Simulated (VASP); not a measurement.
# BN (P6_3mc) in VASP: a series of runs

The runs below take BN through single point, with PBE.

Program: VASP 6.6.1. These are calculated values, not measurements. Logs are shortened: lines on timing, memory, paths and dates and some standing lists are left out, and cuts for length are marked.

### Step 1. The cell of the first run

It takes space group P6_3mc (No. 186, hexagonal). The conventional cell has a = 2.541 Å, b = 2.541 Å, c = 4.269 Å, α = 90.00°, β = 90.00°, γ = 120.00°. Within 2.0 Å of B (site symmetry 3m) lie 4 N at 1.50 to 1.80 Å. N (site symmetry 3m) has 4 B at 1.50 to 1.80 Å within 2.0 Å.

### Step 2. Single point, PBE

INCAR reads:

```
ALGO = Normal ; EDIFF = 1E-6
ENCUT = 600 ; GGA = PE
GGA_COMPAT = F ; ISIF = 2
ISMEAR = 0 ; LASPH = T
LCHARG = F ; LREAL = F
LWAVE = F ; NBANDS = 16
NELM = 120 ; PREC = Accurate
SIGMA = 0.05
```

KPOINTS reads:

```
k-points
0
Gamma
  12 12 6
```

POSCAR reads:

```
BN
1.0
    2.5411645480      0.0000000000      0.0000000000
   -1.2705822740      2.2007130538      0.0000000000
    0.0000000000      0.0000000000      4.2694105571
B N
2 2
Direct
    0.6666666667      0.3333333333      0.9998064452
    0.3333333333      0.6666666667      0.4998064452
    0.6666666667      0.3333333333      0.5778512283
    0.3333333333      0.6666666667      0.0778512283
```

Potentials or basis: VASP PAW PBE potentials, release 64 (B, N).

Command:

```bash
$ cat potpaw_PBE.64/B/POTCAR potpaw_PBE.64/N/POTCAR > POTCAR
$ mpirun -np 1 vasp_std > vasp.out
```

OUTCAR:

```text
EDIFF = 1E-6
   ENCUT = 600
   GGA = PE
   ISIF = 2
   ISMEAR = 0
   LASPH = T
   LREAL = F
   NELM = 120
   PREC = Accurate

 ion  position               nearest neighbor table
   1  0.667  0.333  1.000-   4 1.50   4 1.50   4 1.50   3 1.80
   2  0.333  0.667  0.500-   3 1.50   3 1.50   3 1.50   4 1.80
   3  0.667  0.333  0.578-   2 1.50   2 1.50   2 1.50   1 1.80
   4  0.333  0.667  0.078-   1 1.50   1 1.50   1 1.50   2 1.80

  LATTYP: Found a hexagonal cell.
 ALAT       =     2.5411645480
 C/A-ratio  =     1.6801000000

  Lattice vectors:

 A1 = (   2.5411645480,   0.0000000000,   0.0000000000)
 A2 = (  -1.2705822740,   2.2007130538,   0.0000000000)
 A3 = (   0.0000000000,   0.0000000000,   4.2694105571)

Analysis of symmetry for initial positions (statically):
=====================================================================
 Subroutine PRICEL returns:
 Original cell was already a primitive cell.

 Routine SETGRP: Setting up the symmetry group for a
 hexagonal supercell.

 Subroutine GETGRP returns: Found 12 space group operations
 (whereof  6 operations were pure point group operations)
 out of a pool of 24 trial point group operations.

The static configuration has the point symmetry C_3v.
 The point group associated with its full space group is C_6v.

Analysis of symmetry for dynamics (positions and initial velocities):
=====================================================================
 Subroutine PRICEL returns:
 Original cell was already a primitive cell.

 Routine SETGRP: Setting up the symmetry group for a
 hexagonal supercell.

 Subroutine GETGRP returns: Found 12 space group operations
 (whereof  6 operations were pure point group operations)
 out of a pool of 24 trial point group operations.

The dynamic configuration has the point symmetry C_3v.
 The point group associated with its full space group is C_6v.

 Subroutine INISYM returns: Found 12 space group operations
 (whereof  6 operations are pure point group operations),
 and found     1 'primitive' translations

----------------------------------------------------------------------------------------

                                     Primitive cell

  volume of cell :      23.8761

  direct lattice vectors                    reciprocal lattice vectors
     2.541164548  0.000000000  0.000000000     0.393520365  0.227199089  0.000000000
    -1.270582274  2.200713054  0.000000000     0.000000000  0.454398177  0.000000000
     0.000000000  0.000000000  4.269410557     0.000000000  0.000000000  0.234224370

  length of vectors
     2.541164548  2.541164548  4.269410557     0.454398177  0.454398177  0.234224370

  position of ions in fractional coordinates (direct lattice)
     0.666666667  0.333333333  0.999806445
     0.333333333  0.666666667  0.499806445
     0.666666667  0.333333333  0.577851228
     0.333333333  0.666666667  0.077851228

  ion indices of the primitive-cell ions
   primitive index   ion index
                 1           1
                 2           2
                 3           3
                 4           4

----------------------------------------------------------------------------------------

 KPOINTS: k-points

Automatic generation of k-mesh.
 Grid dimensions read from file:
 generate k-points for:   12   12    6

 Generating k-lattice:

  Cartesian coordinates                     Fractional coordinates (reciprocal lattice)
     0.032793364  0.018933257  0.000000000     0.083333333  0.000000000  0.000000000
     0.000000000  0.037866515  0.000000000     0.000000000  0.083333333  0.000000000
     0.000000000  0.000000000  0.039037395     0.000000000  0.000000000  0.166666667

  Length of vectors
     0.037866515  0.037866515  0.039037395

  Shift w.r.t. Gamma in fractional coordinates (k-lattice)
     0.000000000  0.000000000  0.000000000

 Subroutine IBZKPT returns following result:
 ===========================================

 Found     76 irreducible k-points:

 Following reciprocal coordinates:
            Coordinates               Weight
  0.000000  0.000000  0.000000      1.000000
  0.083333  0.000000  0.000000      6.000000
  0.166667 -0.000000  0.000000      6.000000
  0.250000  0.000000  0.000000      6.000000
  0.333333  0.000000  0.000000      6.000000
  0.416667  0.000000  0.000000      6.000000
[... 16 lines left out ...]
  0.250000  0.000000  0.166667     12.000000
  0.333333  0.000000  0.166667     12.000000
 [... further k-points ...]
   k-points           NKPTS =     76   k-points in BZ     NKDIM =     76   number of bands    NBANDS=     16
   number of dos      NEDOS =    301   number of ions     NIONS =      4
   total plane-waves  NPLWV =  14400
   dimension x,y,z NGX =    20 NGY =   20 NGZ =   36
   dimension x,y,z NGXF=    40 NGYF=   40 NGZF=   72
   ions per type =               2   2
   NGX,Y,Z   is equivalent  to a cutoff of  13.08, 13.08, 14.02 a.u.
   NGXF,Y,Z  is equivalent  to a cutoff of  26.17, 26.17, 28.04 a.u.
 SYSTEM =  unknown system
   PREC   = accura    normal or accurate (medium, high low for compatibility)
   ISTART =      0    job   : 0-new  1-cont  2-samecut
   ICHARG =      2    charge: 1-file 2-atom 10-const
   ISPIN  =      1    spin polarized calculation?
   LNONCOLLINEAR =      F non collinear calculations
   LSORBIT =      F    spin-orbit coupling
   LASPH  =      T    aspherical Exc in radial PAW
   ENCUT  =  600.0 eV  44.10 Ry    6.64 a.u.   5.08  5.08  8.53*2*pi/ulx,y,z
   NELM   =    120;   NELMIN=  2; NELMDL= -5     # of ELM steps
   EDIFF  = 0.1E-05   stopping-criterion for ELM
   LREAL  =      F    real-space projection
   EDIFFG = 0.1E-04   stopping-criterion for IOM
   NSW    =      0    number of steps for IOM
   IBRION =     -1    ionic relax: 0-MD 1-quasi-New 2-CG
   NFREE  =      0    steps in history (QN), initial steepest desc. (CG)
   ISIF   =      2    stress and relaxation
   ISYM   =      2    0-nonsym 1-usesym 2-fastsym
   POTIM  = 0.5000    time-step for ionic-motion
   TEBEG  =    0.0;   TEEND  =   0.0 temperature during run
   PSTRESS=    0.0 pullay stress
   NELECT =      16.0000    total number of electrons
   NUPDOWN=      -1.0000    fix difference up-down
   EMIN   =  10.00;   EMAX   =-10.00  energy-range for DOS
   EFERMI =   0.00;   METHOD = LEGACY
   ISMEAR =     0;   SIGMA  =   0.05  broadening in eV -4-tet -1-fermi 0-gaus
   EFERMI_NEDOS =   21; number of points for ismear=-14 and -15
   IALGO  =     38    algorithm
   IMIX   =      4    mixing-type and parameters
     AMIX     =   0.40;   BMIX     =  1.00
     AMIX_MAG =   1.60;   BMIX_MAG =  1.00
  volume/ion in A,a.u.               =       5.97        40.28
  Fermi-wavevector in a.u.,A,eV,Ry     =   1.432606  2.707233 27.924055  2.052360
  Thomas-Fermi vector in A             =   2.552215
   LORBIT       =      0    0 simple, 1 ext, 2 COOP (PROOUT), +10 PAW based schemes
   GGA     = PE    functional components
   LHFCALC =     F    Hartree Fock is set to
   AEXX    =    0.0000 exact exchange contribution
   IVDW    =     0    specifies the selected vdW correction
   LEPSILON=     F    determine dielectric tensor
   LRPA    =     F    only Hartree local field effects (RPA)
 non-spin polarized calculation
 Gauss-broadening in eV      SIGMA  =   0.05
  energy-cutoff  :      600.00
  volume of cell :       23.88
 maximum number of plane-waves:       818
   NGX = 11   NGY = 11   NGZ = 17

 number of electron      16.0000001 magnetization

 Free energy of the ion-electron system (eV)
  ---------------------------------------------------
  ext. energy  EPLUGINS =         0.00000000
  ---------------------------------------------------
  free energy    TOTEN  =       -34.21949358 eV

  energy without entropy =      -34.21949358  energy(sigma->0) =      -34.21949358

 E-fermi :   8.7131     XC(G=0): -12.7409

 val. band max:        8.4305483028   @ k =   0.0000   0.0000   0.0000
 cond. band min:      13.0468813159   @ k =   0.5000   0.0000   0.3333
 fundamental gap:      4.6163330131
 Fermi energy:         8.7131244612

 k-point     1 :       0.0000    0.0000    0.0000
  band No.  band energies     occupation
      1     -12.9242      2.00000
      2      -8.9726      2.00000
      3      -2.9701      2.00000
      4       4.9001      2.00000
      5       4.9001      2.00000
      6       6.4650      2.00000
[... 8 lines left out ...]
     15      18.8824      0.00000
     16      22.4799      0.00000

 k-point     2 :       0.0833    0.0000    0.0000
  band No.  band energies     occupation
      1     -12.7755      2.00000
      2      -8.8618      2.00000
      3      -2.8044      2.00000
      4       4.2458      2.00000
      5       4.6153      2.00000
      6       5.9223      2.00000
[... 8 lines left out ...]
     15      19.3838      0.00000
     16      22.2490      0.00000

 k-point     3 :       0.1667   -0.0000    0.0000
  band No.  band energies     occupation
      1     -12.3344      2.00000
      2      -8.5441      2.00000
      3      -2.3131      2.00000
      4       2.6536      2.00000
      5       3.9424      2.00000
      6       4.5760      2.00000
[... 8 lines left out ...]
     15      20.7176      0.00000
     16      21.5869      0.00000

 k-point     4 :       0.2500    0.0000    0.0000
  band No.  band energies     occupation
      1     -11.6181      2.00000
      2      -8.0756      2.00000
      3      -1.5193      2.00000
      4       0.7427      2.00000
      5       2.8793      2.00000
      6       3.1851      2.00000
[... 8 lines left out ...]
     15      22.0064      0.00000
     16      22.5146      0.00000
[... 324 lines left out ...]
 k-point    22 :       0.1667   -0.0000    0.1667
  band No.  band energies     occupation
      1     -12.1754      2.00000
      2      -9.0174      2.00000
      3      -1.5566      2.00000
      4       2.7834      2.00000
      5       4.0464      2.00000
      6       4.3488      2.00000
[... 8 lines left out ...]
     15      20.5500      0.00000
     16      21.6280      0.00000

 k-point    23 :       0.2500    0.0000    0.1667
  band No.  band energies     occupation
      1     -11.4645      2.00000
      2      -8.4937      2.00000
      3      -0.9354      2.00000
      4       0.9871      2.00000
      5       2.6071      2.00000
      6       3.2954      2.00000
[... 8 lines left out ...]
     15      22.1631      0.00000
     16      22.2905      0.00000

 k-point    24 :       0.3333    0.0000    0.1667
  band No.  band energies     occupation
      1     -10.5250      2.00000
      2      -7.9260      2.00000
      3      -1.2677      2.00000
      4       0.4456      2.00000
      5       0.9206      2.00000
      6       2.6607      2.00000
[... 8 lines left out ...]
     15      23.1951      0.00000
     16      24.1187      0.00000

 [... further k-points ...]
[... 5 lines left out ...]
  --------------------------------------------------------------------------------------
  -------------------------------------------------------------------------------------
  Total        1.3498922      1.3498922      2.5001103      0.0000000      0.0000000      0.0000000
  in kB       90.5827597     90.5827597    167.7666455      0.0000000      0.0000000      0.0000000
  external PRESSURE =     116.3107216 kB  Pullay stress =       0.0000000 kB

 VOLUME and BASIS-vectors are now :
 -----------------------------------------------------------------------------
  energy-cutoff  :      600.00
  volume of cell :       23.88
      direct lattice vectors                 reciprocal lattice vectors
     2.541164548  0.000000000  0.000000000     0.393520365  0.227199089  0.000000000
    -1.270582274  2.200713054  0.000000000     0.000000000  0.454398177  0.000000000
     0.000000000  0.000000000  4.269410557     0.000000000  0.000000000  0.234224370

 POSITION                                       TOTAL-FORCE (eV/Angst)
 -----------------------------------------------------------------------------------
      1.27058      0.73357      4.26858        -0.000000      0.000000     -2.358744
     -0.00000      1.46714      2.13388         0.000000     -0.000000     -2.358744
      1.27058      0.73357      2.46708         0.000000     -0.000000      2.358744
     -0.00000      1.46714      0.33238         0.000000      0.000000      2.358744
 -----------------------------------------------------------------------------------
    total drift:                               -0.000000     -0.000000      0.000552

  FREE ENERGIE OF THE ION-ELECTRON SYSTEM (eV)
  ---------------------------------------------------
  free  energy   TOTEN  =       -34.2194935789 eV

  energy  without entropy=      -34.2194935789  energy(sigma->0) =      -34.21949358
```

Wall time 34 s (1 thread of Intel Xeon (Emerald Rapids), shared host); peak memory 0.15 GiB.

Results:

```yaml
Free_energy: -34.2195 eV
Pressure: 11.6 GPa
Largest_force: 2.359 eV/Å
Band_gap_on_the_k_mesh: 4.62 eV (least direct gap 6.43 eV)
```

Forces on the atoms (eV/Å):
```
B    0.000  0.000 -2.359
B    0.000  0.000 -2.359
N    0.000  0.000  2.359
N    0.000  0.000  2.359
```

Stress tensor (GPa, compression positive):
```
 9.06  0.00  0.00
 0.00  9.06  0.00
 0.00  0.00 16.78
```

Caveat: the stress differs along the axes, from 9 to 17 GPa; forces of over 1 eV/Å act on the atoms, so gaps and moduli don't describe the material at rest.

### Step 3. Single point, PBE

INCAR reads:

```
SYSTEM = BN
ALGO = Normal
EDIFF = 1E-6
ENCUT = 600
GGA = PE
GGA_COMPAT = .FALSE.
ISIF = 2
ISMEAR = 0
LASPH = .TRUE.
LCHARG = .TRUE.
LELF = .TRUE.
LREAL = .FALSE.
LVHAR = .TRUE.
LWAVE = .FALSE.
NBANDS = 16
NELM = 120
PREC = Accurate
SIGMA = 0.05
```

KPOINTS reads:

```
k-points
0
G
  12 12 6
  0 0 0
```

POSCAR reads:

```
BN
1.0
    2.5546214126      0.0000000000      0.0000000000
   -1.2773107063      2.2123670403      0.0000000000
    0.0000000000      0.0000000000      4.2245494609
B N
2 2
Direct
    0.6666666667      0.3333333333      0.9998064452
    0.3333333333      0.6666666667      0.4998064452
    0.6666666667      0.3333333333      0.6843714630
    0.3333333333      0.6666666667      0.1843714630
```

Potentials or basis: VASP PAW PBE potentials, release 64 (B, N).

Command:

```bash
$ cat potpaw_PBE.64/B/POTCAR potpaw_PBE.64/N/POTCAR > POTCAR
$ mpirun -np 1 vasp_std > vasp.out
```

It took 47 s on 1 thread of Intel Xeon 8481C, shared host; peak memory 0.15 GiB.

Results (log left out):

```
Free energy            : -32.8677 eV
Pressure               : 22.7 GPa
Largest force          : 9.053 eV/Å
Band gap on the k mesh : 1.51 eV (least direct gap 5.64 eV)
```

Forces on the atoms (eV/Å):
```
B    0.000  0.000  9.053
B    0.000  0.000  9.053
N    0.000  0.000 -9.053
N    0.000  0.000 -9.053
```

Stress tensor (GPa, compression positive):
```
 5.92  0.00  0.00
 0.00  5.92  0.00
 0.00  0.00 56.18
```

Levels at points of the mesh, in eV from the valence-band top:
```tsv
k point	band 4	band 5	band 6	band 7	band 8	band 9	band 10	band 11	band 12	band 13
(0.00, 0.00, 0.00)	-4.09	-2.73	-2.73	0.00	0.00	6.86	6.86	8.74	8.84	11.38
(0.50, 0.00, 0.00)	-8.36	-7.98	-6.78	-5.42	-1.39	4.66	5.89	6.35	9.70	13.92
(0.00, 0.00, 0.50)	-7.95	-1.59	-1.59	-1.59	-1.59	8.79	8.79	9.05	9.05	9.05
(0.50, 0.00, 0.50)	-10.76	-5.60	-5.60	-3.90	-3.90	5.03	5.03	9.82	9.82	11.16
```

Caveat: the stress differs along the axes, from 6 to 56 GPa; forces of over 1 eV/Å act on the atoms, so gaps and moduli don't describe the material at rest.
